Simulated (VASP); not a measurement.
# Al: single point with r2SCAN

The system is Al.

```
Al
1.0
     2.70171    0.00000    0.00000
     0.00000    2.70171    0.00000
     0.00000    0.00000    2.70171
Al
1
Direct
  0.00000 0.00000 0.00000
```

This isn't the form of Al at room conditions, which is fcc.

```
Program                : VASP 6.6.1
Task                   : single point
Functional             : r2SCAN
Potentials or basis    : VASP PAW PBE potentials, release 64 (Al)
Cutoff                 : 550 eV
k mesh                 : 16 × 16 × 16
Occupations            : fermi-dirac, width 0.08 eV
Spin                   : no spin polarisation
Dipole correction      : no
Further INCAR settings : ALGO = Normal; EDIFF = 1e-06; NBANDS = 8
```

The pressure is 0.2 GPa and the band gap on the k mesh is zero (an odd number of electrons rules out a gap without spin polarisation).

Levels at points of the mesh, in eV from the Fermi level:
```tsv
k point	band 1	band 2	band 3	band 4
(0.00, 0.00, 0.00)	-10.25	8.48	8.48	9.97
(0.50, 0.00, 0.00)	-5.47	-4.45	11.28	13.88
(0.50, 0.50, 0.00)	-0.62	-0.62	0.03	2.37
(0.50, 0.50, 0.50)	3.18	3.18	3.18	5.84
```

Wall time 74 s on 1 thread of Intel Xeon 8259CL (shared host), peak memory 0.15 GiB.

Caveat: the PAW data sets were made with another functional, which shifts forces and pressure a little.
